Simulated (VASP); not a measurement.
# Bi (I4/mmm) in VASP: a series of runs, part 2 of 2

VASP 6.6.1.

### Step 4. Single point, PBEsol (strained)

Input file INCAR:

```
PREC = Accurate
ENCUT = 520
EDIFF = 1E-7
ISMEAR = 0
SIGMA = 0.1
LREAL = F
LASPH = T
NELM = 60
ALGO = Fast
ISIF = 2
LWAVE = F
LCHARG = F
GGA = PS
NBANDS = 14
```

Input file KPOINTS:

```
regular mesh
0
Gamma
  16 16 16
```

Input file POSCAR:

```
Bi
1.0
   -4.4284624771      4.4284624771      1.3592646902
    4.4284624771     -4.4284624771      1.3592646902
    4.4284624771      4.4284624771     -1.3592646902
Bi
1
Direct
    0.0000000000      0.0000000000      0.0000000000
```

Potentials or basis: VASP PAW PBE potentials, release 64 (Bi_d).

On the command line:

```bash
$ cat potpaw_PBE.64/Bi_d/POTCAR > POTCAR
$ mpirun -np 1 vasp_std > vasp.out
```

OUTCAR:

```text
PREC = Accurate
   ENCUT = 520
   EDIFF = 1E-7
   ISMEAR = 0
   LREAL = F
   LASPH = T
   NELM = 60
   ISIF = 2
   GGA = PS

 ion  position               nearest neighbor table
   1  0.000  0.000  0.000-

  LATTYP: Found a body centered tetragonal cell.
 ALAT       =     8.8569249542
 C/A-ratio  =     0.3069382878

  Lattice vectors:

 A1 = (  -4.4284624771,   4.4284624771,   1.3592646902)
 A2 = (   4.4284624771,  -4.4284624771,   1.3592646902)
 A3 = (   4.4284624771,   4.4284624771,  -1.3592646902)

Analysis of symmetry for initial positions (statically):
=====================================================================
 Subroutine PRICEL returns:
 Original cell was already a primitive cell.

 Routine SETGRP: Setting up the symmetry group for a
 body centered tetragonal supercell.

 Subroutine GETGRP returns: Found 16 space group operations
 (whereof 16 operations were pure point group operations)
 out of a pool of 16 trial point group operations.

The static configuration has the point symmetry D_4h.

Analysis of symmetry for dynamics (positions and initial velocities):
=====================================================================
 Subroutine PRICEL returns:
 Original cell was already a primitive cell.

 Routine SETGRP: Setting up the symmetry group for a
 body centered tetragonal supercell.

 Subroutine GETGRP returns: Found 16 space group operations
 (whereof 16 operations were pure point group operations)
 out of a pool of 16 trial point group operations.

The dynamic configuration has the point symmetry D_4h.

 Subroutine INISYM returns: Found 16 space group operations
 (whereof 16 operations are pure point group operations),
 and found     1 'primitive' translations

----------------------------------------------------------------------------------------

                                     Primitive cell

  volume of cell :     106.6277

  direct lattice vectors                    reciprocal lattice vectors
    -4.428462477  4.428462477  1.359264690     0.000000000  0.112906004  0.367845942
     4.428462477 -4.428462477  1.359264690     0.112906004  0.000000000  0.367845942
     4.428462477  4.428462477 -1.359264690     0.112906004  0.112906004  0.000000000

  length of vectors
     6.408600496  6.408600496  6.408600496     0.384783579  0.384783579  0.159673201

  position of ions in fractional coordinates (direct lattice)
     0.000000000  0.000000000  0.000000000

  ion indices of the primitive-cell ions
   primitive index   ion index
                 1           1

----------------------------------------------------------------------------------------

 KPOINTS: regular mesh

Automatic generation of k-mesh.
 Grid dimensions read from file:
 generate k-points for:   16   16   16

 Generating k-lattice:

  Cartesian coordinates                     Fractional coordinates (reciprocal lattice)
     0.000000000  0.007056625  0.022990371     0.062500000  0.000000000 -0.000000000
     0.007056625  0.000000000  0.022990371     0.000000000  0.062500000 -0.000000000
     0.007056625  0.007056625  0.000000000     0.000000000  0.000000000  0.062500000

  Length of vectors
     0.024048974  0.024048974  0.009979575

  Shift w.r.t. Gamma in fractional coordinates (k-lattice)
     0.000000000  0.000000000  0.000000000

 Subroutine IBZKPT returns following result:
 ===========================================

 Found    349 irreducible k-points:

 Following reciprocal coordinates:
            Coordinates               Weight
  0.000000  0.000000  0.000000      1.000000
  0.062500  0.000000 -0.000000      8.000000
  0.125000  0.000000 -0.000000      8.000000
  0.187500  0.000000  0.000000      8.000000
  0.250000  0.000000 -0.000000      8.000000
  0.312500  0.000000  0.000000      8.000000
[... 16 lines left out ...]
 -0.125000  0.062500 -0.000000     16.000000
 -0.062500  0.062500  0.000000      4.000000
 [... further k-points ...]
   k-points           NKPTS =    349   k-points in BZ     NKDIM =    349   number of bands    NBANDS=     14
   number of dos      NEDOS =    301   number of ions     NIONS =      1
   total plane-waves  NPLWV = 110592
   dimension x,y,z NGX =    48 NGY =   48 NGZ =   48
   dimension x,y,z NGXF=    96 NGYF=   96 NGZF=   96
   ions per type =               1
   NGX,Y,Z   is equivalent  to a cutoff of  12.45, 12.45, 12.45 a.u.
   NGXF,Y,Z  is equivalent  to a cutoff of  24.90, 24.90, 24.90 a.u.
 SYSTEM =  unknown system
   PREC   = accura    normal or accurate (medium, high low for compatibility)
   ISTART =      0    job   : 0-new  1-cont  2-samecut
   ICHARG =      2    charge: 1-file 2-atom 10-const
   ISPIN  =      1    spin polarized calculation?
   LNONCOLLINEAR =      F non collinear calculations
   LSORBIT =      F    spin-orbit coupling
   LASPH  =      T    aspherical Exc in radial PAW
   ENCUT  =  520.0 eV  38.22 Ry    6.18 a.u.  11.92 11.92 11.92*2*pi/ulx,y,z
   NELM   =     60;   NELMIN=  2; NELMDL= -5     # of ELM steps
   EDIFF  = 0.1E-06   stopping-criterion for ELM
   LREAL  =      F    real-space projection
   EDIFFG = 0.1E-05   stopping-criterion for IOM
   NSW    =      0    number of steps for IOM
   IBRION =     -1    ionic relax: 0-MD 1-quasi-New 2-CG
   NFREE  =      0    steps in history (QN), initial steepest desc. (CG)
   ISIF   =      2    stress and relaxation
   ISYM   =      2    0-nonsym 1-usesym 2-fastsym
   POTIM  = 0.5000    time-step for ionic-motion
   TEBEG  =    0.0;   TEEND  =   0.0 temperature during run
   PSTRESS=    0.0 pullay stress
   NELECT =      15.0000    total number of electrons
   NUPDOWN=      -1.0000    fix difference up-down
   EMIN   =  10.00;   EMAX   =-10.00  energy-range for DOS
   EFERMI =   0.00;   METHOD = LEGACY
   ISMEAR =     0;   SIGMA  =   0.10  broadening in eV -4-tet -1-fermi 0-gaus
   EFERMI_NEDOS =   21; number of points for ismear=-14 and -15
   IALGO  =     68    algorithm
   IMIX   =      4    mixing-type and parameters
     AMIX     =   0.40;   BMIX     =  1.00
     AMIX_MAG =   1.60;   BMIX_MAG =  1.00
  volume/ion in A,a.u.               =     106.63       719.56
  Fermi-wavevector in a.u.,A,eV,Ry     =   0.851429  1.608968  9.863297  0.724932
  Thomas-Fermi vector in A             =   1.967561
   LORBIT       =      0    0 simple, 1 ext, 2 COOP (PROOUT), +10 PAW based schemes
   GGA     = PS    functional components
   LHFCALC =     F    Hartree Fock is set to
   AEXX    =    0.0000 exact exchange contribution
   IVDW    =     0    specifies the selected vdW correction
   LEPSILON=     F    determine dielectric tensor
   LRPA    =     F    only Hartree local field effects (RPA)
 non-spin polarized calculation
 RMM-DIIS sequential band-by-band and
 Gauss-broadening in eV      SIGMA  =   0.10
  energy-cutoff  :      520.00
  volume of cell :      106.63
 maximum number of plane-waves:      2905
   NGX = 23   NGY = 23   NGZ = 23

 number of electron      14.9999995 magnetization

 Free energy of the ion-electron system (eV)
  ---------------------------------------------------
  ext. energy  EPLUGINS =         0.00000000
  ---------------------------------------------------
  free energy    TOTEN  =        -2.92992050 eV

  energy without entropy =       -2.91918242  energy(sigma->0) =       -2.92455146

 E-fermi :  -0.9116     XC(G=0):  -4.6879

 val. band max:       -0.9142076829   @ k =   0.3750   0.3125   0.0625
 cond. band min:      -0.9090718523   @ k =   0.3750   0.3125   0.0000
 fundamental gap:      0.0051358306
 Fermi energy:        -0.9116303017

 k-point     1 :       0.0000    0.0000    0.0000
  band No.  band energies     occupation
      1     -24.5732      2.00000
      2     -23.6788      2.00000
      3     -23.6787      2.00000
      4     -23.4811      2.00000
      5     -23.4811      2.00000
      6     -13.3949      2.00000
      7      -2.8949      2.00000
      8      -2.8949      2.00000
      9       1.6905      0.00000
     10       3.4271      0.00000
     11       5.6688      0.00000
     12       6.4423      0.00000
     13       6.4424      0.00000
     14       7.3885      0.00000
[... 375 lines left out ...]
 k-point    24 :      -0.0625    0.0625    0.0000
  band No.  band energies     occupation
      1     -24.5732      2.00000
      2     -23.6788      2.00000
      3     -23.6787      2.00000
      4     -23.4811      2.00000
      5     -23.4811      2.00000
      6     -13.3948      2.00000
      7      -2.9048      2.00000
      8      -2.8940      2.00000
      9       1.7215      0.00000
     10       3.4464      0.00000
     11       5.5424      0.00000
     12       6.2888      0.00000
     13       6.6063      0.00000
     14       7.5791      0.00000

 [... further k-points ...]
[... 5 lines left out ...]
  --------------------------------------------------------------------------------------
  -------------------------------------------------------------------------------------
  Total       -0.0623951     -0.0623951      2.6111359      0.0000000      0.0000000      0.0000000
  in kB       -0.9375434     -0.9375434     39.2346780      0.0000000      0.0000000      0.0000000
  external PRESSURE =      12.4531971 kB  Pullay stress =       0.0000000 kB

 VOLUME and BASIS-vectors are now :
 -----------------------------------------------------------------------------
  energy-cutoff  :      520.00
  volume of cell :      106.63
      direct lattice vectors                 reciprocal lattice vectors
    -4.428462477  4.428462477  1.359264690     0.000000000  0.112906004  0.367845942
     4.428462477 -4.428462477  1.359264690     0.112906004  0.000000000  0.367845942
     4.428462477  4.428462477 -1.359264690     0.112906004  0.112906004  0.000000000

 POSITION                                       TOTAL-FORCE (eV/Angst)
 -----------------------------------------------------------------------------------
      0.00000      0.00000      0.00000         0.000000      0.000000     -0.000000
 -----------------------------------------------------------------------------------
    total drift:                                0.000000      0.000000      0.000000

  FREE ENERGIE OF THE ION-ELECTRON SYSTEM (eV)
  ---------------------------------------------------
  free  energy   TOTEN  =        -2.9299205034 eV

  energy  without entropy=       -2.9191824237  energy(sigma->0) =       -2.92455146
```

stdout:

```text
POSCAR found type information on POSCAR Bi
 POSCAR found :  1 types and       1 ions
 scaLAPACK will be used
 -----------------------------------------------------------------------------
|                                                                             |
|                                                                             |
|     You enforced a specific xc type in the INCAR file but a different       |
|     I HOPE YOU KNOW WHAT YOU ARE DOING!                                     |
|                                                                             |
 -----------------------------------------------------------------------------

 LDA part: xc-table for (Slater+PW92), standard interpolation
 POSCAR, INCAR and KPOINTS ok, starting setup
 FFT: planning ... GRIDC
 FFT: planning ... GRID_SOFT
 FFT: planning ... GRID
 WAVECAR not read
 entering main loop
```

It took 15 min on 1 thread of Intel Xeon Platinum 8259CL at 2.50GHz (Skylake/Cascade Lake), shared host; peak memory 0.67 GiB.

Results:

| Quantity | Value |
| --- | --- |
| Free energy | -2.9299 eV |
| Pressure | 1.2 GPa |
| Band gap on the k mesh | zero (an odd number of electrons rules out a gap without spin polarisation) |

Stress tensor (GPa, compression positive):
```
-0.09  0.00  0.00
 0.00 -0.09  0.00
 0.00  0.00  3.92
```

Levels at points of the mesh, in eV from the Fermi level:
```tsv
k point	band 4	band 5	band 6	band 7	band 8	band 9	band 10	band 11	band 12	band 13
(0.00, 0.00, 0.00)	-22.57	-22.57	-12.48	-1.98	-1.98	2.60	4.34	6.58	7.35	7.35
(0.50, 0.00, 0.00)	-22.71	-22.30	-7.83	-4.50	1.97	1.97	6.16	6.28	8.22	9.13
(0.50, 0.50, 0.00)	-22.57	-22.57	-12.48	-2.22	-1.96	3.54	4.66	5.40	6.83	7.31
(0.50, 0.50, 0.50)	-22.57	-22.57	-12.47	-2.19	-2.19	3.79	5.88	5.88	6.13	7.44
```

Caveat: the cell differs from its parent crystal (strained); the PAW data sets were made with another functional, which shifts forces and pressure a little; spin-orbit coupling is left out, which moves the levels of the heavy elements.

### Step 5. Single point, PBEsol (strained)

Input file INCAR:

```
PREC     = Accurate       # precision mode
ENCUT    = 520            # plane-wave cutoff, eV
EDIFF    = 1E-7           # SCF threshold, eV
ISMEAR   = 0              # smearing method
SIGMA    = 0.1            # smearing width, eV
LREAL    = False          # projectors in reciprocal space
LASPH    = True           # aspherical terms in the spheres
NELM     = 60             # most SCF steps
ALGO     = Fast           # electronic algorithm
ISIF     = 2              # what is computed and relaxed
LWAVE    = False          # write WAVECAR
LCHARG   = True           # write CHGCAR
GGA      = PS             # functional
LELF     = True           # ELF
LVHAR    = True         
NBANDS   = 14             # bands
```

KPOINTS is that of step 4.

Input file POSCAR:

```
Bi
1.0
   -4.4197346390      4.4197346390      1.5065412540
    4.4197346390     -4.4197346390      1.5065412540
    4.4197346390      4.4197346390     -1.5065412540
Bi
1
Direct
    0.0000000000      0.0000000000      0.0000000000
```

On the command line:

```bash
$ cat potpaw_PBE.64/Bi_d/POTCAR > POTCAR
$ mpirun -np 1 vasp_std > vasp.out
```

It took 16 min on 1 thread of Intel Xeon Platinum 8259CL at 2.50GHz (Skylake/Cascade Lake), shared host; peak memory 0.71 GiB.

Results (log left out):

```yaml
Free_energy: -2.9267 eV
Pressure: -1.2 GPa
Band_gap_on_the_k_mesh: zero (an odd number of electrons rules out a gap without spin polarisation)
```

Stress tensor (GPa, compression positive):
```
-0.12  0.00  0.00
 0.00 -0.12  0.00
 0.00  0.00 -3.42
```

Levels at points of the mesh, in eV from the Fermi level:
```
           k point  band 6  band 7  band 8  band 9  band 10  band 11
(0.00, 0.00, 0.00)  -11.22   -1.02   -1.02    3.07     4.83     7.18
(0.50, 0.00, 0.00)   -8.38   -3.16    1.64    1.65     6.00     6.18
(0.50, 0.50, 0.00)  -11.22   -1.31   -0.99    4.03     5.18     5.92
(0.50, 0.50, 0.50)  -11.21   -1.27   -1.27    4.24     6.45     6.45
```

Caveat: the cell differs from its parent crystal (strained); the PAW data sets were made with another functional, which shifts forces and pressure a little; spin-orbit coupling is left out, which moves the levels of the heavy elements.

### Step 6. The runs side by side

| cell | k mesh | further INCAR settings | gap on the mesh (eV) | pressure (GPa) |
| --- | --- | --- | --- | --- |
| a = 6.389 Å, angles 92.9, 92.9, 154.0°, 1 atom | 14 × 14 × 14 | ALGO = Fast; EDIFF = 1e-06; NBANDS = 14 | none | -0.7 |
| a = 6.000 Å, angles 93.2, 93.2, 152.9°, 1 atom | 16 × 16 × 16 | ALGO = Fast; EDIFF = 1e-06; NBANDS = 14 | none | 0.3 |
| a = 6.409 Å, angles 92.6, 92.6, 155.5°, 1 atom | 16 × 16 × 16 | ALGO = Fast; EDIFF = 1e-07; NBANDS = 14 | none | 1.2 |
| a = 6.429 Å, angles 93.1, 93.1, 152.9°, 1 atom | 16 × 16 × 16 | ALGO = Fast; EDIFF = 1e-07; NBANDS = 14 | none | -1.2 |

Alike in all rows: task single point; level PBEsol; potentials or basis VASP PAW PBE potentials, release 64 (Bi_d); no spin polarisation; cutoff (eV) 520; smearing gaussian 0.1 eV.

Caveats: the PAW data sets were made with another functional, which shifts forces and pressure a little; spin-orbit coupling is left out, which moves the levels of the heavy elements.

Total energies depend on the potentials used, so only differences within one code and one set of settings carry meaning.

The gap in the log of VASP goes by the Fermi energy; the results here count the filled bands.